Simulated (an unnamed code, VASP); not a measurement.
**One calculation of ScAl3N4, two programs**

```
Al Sc N
1.0
     6.42796   -0.01724    0.00000
    -3.22891    5.59264    0.00000
     0.00000    0.00000    4.94887
Al Sc N
6 2 8
Direct
  0.33482 0.16381 0.49834
  0.16925 0.83462 0.99532
  0.33482 0.67101 0.49834
  0.66518 0.33619 0.99834
  0.66518 0.82899 0.99834
  0.83075 0.66538 0.49532
  0.17769 0.33885 0.98878
  0.82231 0.16115 0.48878
  0.18227 0.34113 0.41371
  0.34521 0.15448 0.87653
  0.16486 0.83243 0.38045
  0.34521 0.69074 0.87653
  0.65479 0.34552 0.37653
  0.81773 0.15887 0.91371
  0.65479 0.80926 0.37653
  0.83514 0.66757 0.88045
```

Alike in both runs: task relaxation of the atoms; functional LDA; k mesh 4 × 4 × 5; no spin polarisation.

```csv
,VASP,unnamed code
version,VASP 6.6.1,unnamed code
potentials or method,"VASP PAW LDA potentials, release 64 (Al, Sc_sv, N)","scalar-relativistic, plane waves, PAW"
plane-wave cutoff (eV),520,420
occupations,"gaussian, width 0.01 eV",fixed
valence electrons in the cell,80,80
```

|  | VASP | unnamed code | unnamed code less VASP |
| --- | --- | --- | --- |
| gap on the k mesh at the Fermi level, each at its own relaxed structure (eV) | 3.49 | 3.52 | +0.027 |

LDA's correlation is that of Perdew and Zunger in VASP and of Perdew and Wang (1992) in the unnamed code. The unnamed code's warnings: stress scf threshold loose.

Time and hardware:

|  | VASP | unnamed code |
| --- | --- | --- |
| wall time | not given | 33 s |
| run on | 4 cores (one MPI rank each) | 4 threads |
| processor | virtual AMD Turin | Intel Xeon Platinum 8259CL (Skylake/Cascade Lake) |
| launch command | `mpirun -np 4 vasp_std > vasp.out` | `dft run input.yaml --threads 4 --pin off --max-ram 12288MiB --backend cpu --events-out ev --progress --plain --runs-dir out` |

Each run was timed once on a host shared with other jobs, which can slow it. The unnamed code's time covers its whole relaxation, of 5 steps. The unnamed code was a development build.
